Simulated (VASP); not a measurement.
# Mg5SiN2 (P3m1) in VASP: single point with PBE

Aim: the single point of Mg5SiN2 with PBE.

Everything below comes from runs of VASP 6.6.1. Logs are shortened: lines on timing, memory, paths and dates and some standing lists are left out, and cuts for length are marked.

**1. The cell of the first run**

It takes space group P3m1 (No. 156, trigonal). Conventional cell: a = 3.881 Å, b = 3.881 Å, c = 10.035 Å, α = 90.00°, β = 90.00°, γ = 120.00°. Within 2.7 Å of Mg (site symmetry 3m) lie 4 N at 2.02 to 2.57 Å. Mg (site symmetry 3m) has 1 N at 2.07 Å and 3 Si at 2.57 Å within 2.7 Å. Within 3.0 Å of Mg (site symmetry 3m) lie 1 N at 2.28 Å and 3 Si at 2.52 Å and 3 Mg at 2.83 Å. Within 3.2 Å of Mg (site symmetry 3m) lie 3 N at 2.25 Å and 6 Mg at 2.96 to 3.11 Å and 1 Si at 3.20 Å. Within 3.1 Å of Mg (site symmetry 3m) lie 3 N at 2.31 Å and 6 Mg at 2.83 to 2.88 Å and 1 Si at 2.88 Å. Si (site symmetry 3m) has 8 Mg at 2.52 to 3.20 Å within 3.3 Å. Within 2.7 Å of N (site symmetry 3m) lie 5 Mg at 2.02 to 2.25 Å. Within 3.0 Å of N (site symmetry 3m) lie 7 Mg at 2.28 to 2.57 Å.

**2. Single point, PBE**

File POSCAR:

```
Mg5SiN2
1.0
    3.8811304632      0.0000000000      0.0000000000
   -1.9405652316      3.3611575765      0.0000000000
    0.0000000000      0.0000000000     10.0348367415
Mg Si N
5 1 2
Direct
    0.3333333333      0.6666666667      0.5351837484
    0.3333333333      0.6666666667      0.1276641490
    0.6666666667      0.3333333333      0.8868345857
    0.0000000000      0.0000000000      0.3200038706
    0.0000000000      0.0000000000      0.7148220969
    0.0000000000      0.0000000000      0.0015432807
    0.3333333333      0.6666666667      0.3343170745
    0.6666666667      0.3333333333      0.6596311941
```

File INCAR.step1:

```
PREC = Accurate ; ENCUT = 520
EDIFF = 1E-6 ; ISMEAR = 0
SIGMA = 0.1 ; LREAL = False
LASPH = True ; NELM = 100
ALGO = Normal ; ISIF = 2
LWAVE = False ; LCHARG = True
GGA = PE ; NBANDS = 22
```

File KPOINTS.step1:

```
Automatic mesh
0
Gamma
  12 12 4
```

File INCAR.step2:

```
PREC = Accurate ; ENCUT = 520
EDIFF = 1E-6 ; ISMEAR = -5
SIGMA = 0.1 ; LREAL = False
LASPH = True ; NELM = 100
ALGO = Normal ; ISIF = 2
LWAVE = False ; LCHARG = False
GGA = PE ; LORBIT = 11
NEDOS = 1001 ; ICHARG = 11
```

File KPOINTS.step2:

```
Automatic mesh
0
Gamma
  18 18 6
```

Potentials or basis: VASP PAW PBE potentials, release 64 (Mg, Si, N).

On the command line:

```sh
$ cat potpaw_PBE.64/Mg/POTCAR potpaw_PBE.64/Si/POTCAR potpaw_PBE.64/N/POTCAR > POTCAR
$ cp INCAR.step1 INCAR
$ cp KPOINTS.step1 KPOINTS
$ mpirun -np 1 vasp_std > vasp.out
$ cp INCAR.step2 INCAR
$ cp KPOINTS.step2 KPOINTS
$ mpirun -np 1 vasp_std > vasp.out
```

OUTCAR:

```text
PREC = Accurate
   ENCUT = 520
   EDIFF = 1E-6
   ISMEAR = -5
   LREAL = False
   LASPH = True
   NELM = 100
   ISIF = 2
   GGA = PE
   LORBIT = 11
   ICHARG = 11

 ion  position               nearest neighbor table
   1  0.333  0.667  0.535-   7 2.02   8 2.57   8 2.57   8 2.57   5 2.88   5 2.88   5 2.88   4 3.11
                             4 3.11   4 3.11
   2  0.333  0.667  0.128-   7 2.07   6 2.57   6 2.57   6 2.57   4 2.96   4 2.96   4 2.96   3 3.30
                             3 3.30   3 3.30
   3  0.667  0.333  0.887-   8 2.28   6 2.52   6 2.52   6 2.52   5 2.83   5 2.83   5 2.83   2 3.30
                             2 3.30   2 3.30
   4  0.000  0.000  0.320-   7 2.25   7 2.25   7 2.25   2 2.96   2 2.96   2 2.96   1 3.11   1 3.11
                             1 3.11   6 3.20
   5  0.000  0.000  0.715-   8 2.31   8 2.31   8 2.31   3 2.83   3 2.83   3 2.83   1 2.88   1 2.88
                             1 2.88   6 2.88
   6  0.000  0.000  0.002-   3 2.52   3 2.52   3 2.52   2 2.57   2 2.57   2 2.57   5 2.88   4 3.20

   7  0.333  0.667  0.334-   1 2.02   2 2.07   4 2.25   4 2.25   4 2.25
   8  0.667  0.333  0.660-   3 2.28   5 2.31   5 2.31   5 2.31   1 2.57   1 2.57   1 2.57

  LATTYP: Found a hexagonal cell.
 ALAT       =     3.8811304632
 C/A-ratio  =     2.5855448140

  Lattice vectors:

 A1 = (   3.8811304632,   0.0000000000,   0.0000000000)
 A2 = (  -1.9405652316,   3.3611575765,   0.0000000000)
 A3 = (   0.0000000000,   0.0000000000,  10.0348367415)

Analysis of symmetry for initial positions (statically):
=====================================================================
 Subroutine PRICEL returns:
 Original cell was already a primitive cell.

 Routine SETGRP: Setting up the symmetry group for a
 hexagonal supercell.

 Subroutine GETGRP returns: Found  6 space group operations
 (whereof  6 operations were pure point group operations)
 out of a pool of 24 trial point group operations.

The static configuration has the point symmetry C_3v.

Analysis of symmetry for dynamics (positions and initial velocities):
=====================================================================
 Subroutine PRICEL returns:
 Original cell was already a primitive cell.

 Routine SETGRP: Setting up the symmetry group for a
 hexagonal supercell.

 Subroutine GETGRP returns: Found  6 space group operations
 (whereof  6 operations were pure point group operations)
 out of a pool of 24 trial point group operations.

The dynamic configuration has the point symmetry C_3v.

 Subroutine INISYM returns: Found  6 space group operations
 (whereof  6 operations are pure point group operations),
 and found     1 'primitive' translations

----------------------------------------------------------------------------------------

                                     Primitive cell

  volume of cell :     130.9054

  direct lattice vectors                    reciprocal lattice vectors
     3.881130463  0.000000000  0.000000000     0.257656889  0.148758274  0.000000000
    -1.940565232  3.361157577  0.000000000     0.000000000  0.297516548  0.000000000
     0.000000000  0.000000000 10.034836741     0.000000000  0.000000000  0.099652842

  length of vectors
     3.881130463  3.881130463 10.034836741     0.297516548  0.297516548  0.099652842

  position of ions in fractional coordinates (direct lattice)
     0.333333333  0.666666667  0.535183748
     0.333333333  0.666666667  0.127664149
     0.666666667  0.333333333  0.886834586
     0.000000000  0.000000000  0.320003871
     0.000000000  0.000000000  0.714822097
     0.000000000  0.000000000  0.001543281
     0.333333333  0.666666667  0.334317074
     0.666666667  0.333333333  0.659631194

  ion indices of the primitive-cell ions
   primitive index   ion index
                 1           1
                 2           2
                 3           3
                 4           4
                 5           5
                 6           6
                 7           7
                 8           8

----------------------------------------------------------------------------------------

 KPOINTS: Automatic mesh

Automatic generation of k-mesh.
 Grid dimensions read from file:
 generate k-points for:   18   18    6

 Generating k-lattice:

  Cartesian coordinates                     Fractional coordinates (reciprocal lattice)
     0.014314272  0.008264349  0.000000000     0.055555556  0.000000000  0.000000000
     0.000000000  0.016528697  0.000000000     0.000000000  0.055555556  0.000000000
     0.000000000  0.000000000  0.016608807     0.000000000  0.000000000  0.166666667

  Length of vectors
     0.016528697  0.016528697  0.016608807

  Shift w.r.t. Gamma in fractional coordinates (k-lattice)
     0.000000000  0.000000000  0.000000000

 TETIRR: Found   2825 inequivalent tetrahedra from    11664

 Subroutine IBZKPT returns following result:
 ===========================================

 Found    202 irreducible k-points:

 Following reciprocal coordinates:
            Coordinates               Weight
  0.000000  0.000000  0.000000      1.000000
  0.055556 -0.000000  0.000000      6.000000
  0.111111 -0.000000  0.000000      6.000000
  0.166667 -0.000000  0.000000      6.000000
  0.222222  0.000000  0.000000      6.000000
  0.277778  0.000000  0.000000      6.000000
[... 16 lines left out ...]
  0.333333  0.111111  0.000000     12.000000
  0.388889  0.111111  0.000000     12.000000
 [... further k-points ...]
   k-points           NKPTS =    202   k-points in BZ     NKDIM =    202   number of bands    NBANDS=     17
   number of dos      NEDOS =   1001   number of ions     NIONS =      8
   total plane-waves  NPLWV =  72000
   dimension x,y,z NGX =    30 NGY =   30 NGZ =   80
   dimension x,y,z NGXF=    60 NGYF=   60 NGZF=  160
   ions per type =               5   1   2
   NGX,Y,Z   is equivalent  to a cutoff of  12.85, 12.85, 13.25 a.u.
   NGXF,Y,Z  is equivalent  to a cutoff of  25.70, 25.70, 26.51 a.u.
 SYSTEM =  unknown system
   PREC   = accura    normal or accurate (medium, high low for compatibility)
   ISTART =      0    job   : 0-new  1-cont  2-samecut
   ICHARG =     11    charge: 1-file 2-atom 10-const
   ISPIN  =      1    spin polarized calculation?
   LNONCOLLINEAR =      F non collinear calculations
   LSORBIT =      F    spin-orbit coupling
   LASPH  =      T    aspherical Exc in radial PAW
   ENCUT  =  520.0 eV  38.22 Ry    6.18 a.u.   7.22  7.22 18.66*2*pi/ulx,y,z
   NELM   =    100;   NELMIN=  2; NELMDL=  0     # of ELM steps
   EDIFF  = 0.1E-05   stopping-criterion for ELM
   LREAL  =      F    real-space projection
   EDIFFG = 0.1E-04   stopping-criterion for IOM
   NSW    =      0    number of steps for IOM
   IBRION =     -1    ionic relax: 0-MD 1-quasi-New 2-CG
   NFREE  =      0    steps in history (QN), initial steepest desc. (CG)
   ISIF   =      2    stress and relaxation
   ISYM   =      2    0-nonsym 1-usesym 2-fastsym
   POTIM  = 0.5000    time-step for ionic-motion
   TEBEG  =    0.0;   TEEND  =   0.0 temperature during run
   PSTRESS=    0.0 pullay stress
   NELECT =      24.0000    total number of electrons
   NUPDOWN=      -1.0000    fix difference up-down
   EMIN   =  10.00;   EMAX   =-10.00  energy-range for DOS
   EFERMI =   0.00;   METHOD = LEGACY
   ISMEAR =    -5;   SIGMA  =   0.10  broadening in eV -4-tet -1-fermi 0-gaus
   EFERMI_NEDOS =   21; number of points for ismear=-14 and -15
   IALGO  =     38    algorithm
   IMIX   =      4    mixing-type and parameters
     AMIX     =   0.40;   BMIX     =  1.00
     AMIX_MAG =   1.60;   BMIX_MAG =  1.00
  volume/ion in A,a.u.               =      16.36       110.42
  Fermi-wavevector in a.u.,A,eV,Ry     =   0.930021  1.757485 11.768211  0.864939
  Thomas-Fermi vector in A             =   2.056365
   LORBIT       =     11    0 simple, 1 ext, 2 COOP (PROOUT), +10 PAW based schemes
   GGA     = PE    functional components
   LHFCALC =     F    Hartree Fock is set to
   AEXX    =    0.0000 exact exchange contribution
   IVDW    =     0    specifies the selected vdW correction
   LEPSILON=     F    determine dielectric tensor
   LRPA    =     F    only Hartree local field effects (RPA)
 non-spin polarized calculation
 Fermi weights with tetrahedron method with Bloechl corrections
  energy-cutoff  :      520.00
  volume of cell :      130.91
 maximum number of plane-waves:      3551
 NGX is ok and might be reduce to    30

 number of electron      23.9999997 magnetization

 Free energy of the ion-electron system (eV)
  ---------------------------------------------------
  ext. energy  EPLUGINS =         0.00000000
  ---------------------------------------------------
  free energy    TOTEN  =       -31.25852098 eV

  energy without entropy =      -31.25852098  energy(sigma->0) =      -31.25852098

 E-fermi :   4.1617     XC(G=0):  -9.2532

 val. band max:        4.2257565661   @ k =   0.0000   0.2222   0.3333
 cond. band min:       4.0936207405   @ k =   0.1111   0.1111   0.0000
 fundamental gap:     -0.1321358256
 Fermi energy:         4.1616572836

 k-point     1 :       0.0000    0.0000    0.0000
  band No.  band energies     occupation
      1     -10.2299      2.00000
      2      -9.6242      2.00000
      3      -5.2666      2.00000
      4      -1.0383      2.00000
      5      -0.7763      2.00000
      6       1.3039      2.00000
[... 9 lines left out ...]
     16       8.6186      0.00000
     17       8.7290      0.00000
[... 441 lines left out ...]
 k-point    24 :       0.3889    0.1111    0.0000
  band No.  band energies     occupation
      1      -9.7777      2.00000
      2      -9.2966      2.00000
      3      -3.5220      2.00000
      4      -1.4415      2.00000
      5      -0.5119      2.00000
      6      -0.3696      2.00000
[... 9 lines left out ...]
     16       6.8330      0.00000
     17       7.4097      0.00000

 [... further k-points ...]

------------------------ aborting loop because EDIFF is reached ----------------------------------------

  FORCE on cell =-STRESS in cart. coord.  units (eV):
  Direction    XX          YY          ZZ          XY          YZ          ZX
  --------------------------------------------------------------------------------------
  -------------------------------------------------------------------------------------
  Total        0.0367343      0.0367343      0.0326120      0.0000000      0.0000000      0.0000000
  in kB        0.4495989      0.4495989      0.3991454      0.0000000      0.0000000      0.0000000
  external PRESSURE =       0.4327811 kB  Pullay stress =       0.0000000 kB

 VOLUME and BASIS-vectors are now :
 -----------------------------------------------------------------------------
  energy-cutoff  :      520.00
  volume of cell :      130.91
      direct lattice vectors                 reciprocal lattice vectors
     3.881130463  0.000000000  0.000000000     0.257656889  0.148758274  0.000000000
    -1.940565232  3.361157577  0.000000000     0.000000000  0.297516548  0.000000000
     0.000000000  0.000000000 10.034836741     0.000000000  0.000000000  0.099652842

 POSITION                                       TOTAL-FORCE (eV/Angst)
 -----------------------------------------------------------------------------------
     -0.00000      2.24077      5.37048        -0.000000     -0.000000     -0.005880
     -0.00000      2.24077      1.28109        -0.000000     -0.000000      0.017175
      1.94057      1.12039      8.89924        -0.000000      0.000000     -0.014947
      0.00000      0.00000      3.21119        -0.000000      0.000000      0.000981
      0.00000      0.00000      7.17312        -0.000000     -0.000000     -0.008261
      0.00000      0.00000      0.01549        -0.000000      0.000000      0.004107
     -0.00000      2.24077      3.35482         0.000000      0.000000     -0.001830
      1.94057      1.12039      6.61929         0.000000     -0.000000      0.008656
 -----------------------------------------------------------------------------------
    total drift:                                0.000019     -0.000011     -0.001759

  FREE ENERGIE OF THE ION-ELECTRON SYSTEM (eV)
  ---------------------------------------------------
  free  energy   TOTEN  =       -31.2585209831 eV

  energy  without entropy=      -31.2585209831  energy(sigma->0) =      -31.25852098

 total charge

# of ion       s       p       d       tot
------------------------------------------
    1        0.177   0.138   0.037   0.351
    2        0.191   0.180   0.044   0.414
    3        0.202   0.187   0.039   0.428
    4        0.171   0.134   0.035   0.339
    5        0.184   0.148   0.037   0.369
    6        0.785   1.002   0.000   1.787
    7        1.240   2.394   0.000   3.634
    8        1.263   2.284   0.000   3.547
--------------------------------------------------
tot          4.213   6.465   0.191  10.869
```

Wall time 14 min (1 thread of Intel Xeon 8259CL, shared host); peak memory 0.6 GiB.

Results:

* Valence electrons inside the program's atomic spheres: Mg 0.35, 0.41, 0.43, 0.34, 0.37; Si 1.79; N 3.63, 3.55

Levels at points of the mesh, in eV from the Fermi level:
| k point | band 8 | band 9 | band 10 | band 11 | band 12 | band 13 | band 14 | band 15 | band 16 | band 17 |
| --- | --- | --- | --- | --- | --- | --- | --- | --- | --- | --- |
| (0.00, 0.00, 0.00) | -2.12 | -2.12 | -2.11 | -1.56 | 0.81 | 0.81 | 1.33 | 2.37 | 4.46 | 4.57 |
| (0.50, 0.00, 0.00) | -3.28 | -3.14 | -2.51 | -2.28 | -0.61 | -0.31 | 1.72 | 1.85 | 2.29 | 2.83 |
| (0.00, 0.00, 0.50) | -2.86 | -2.12 | -2.12 | -0.46 | 0.49 | 0.80 | 0.80 | 3.24 | 4.45 | 4.54 |
| (0.50, 0.00, 0.50) | -3.40 | -3.35 | -2.52 | -1.94 | -0.59 | 0.14 | 0.85 | 1.77 | 2.39 | 3.21 |
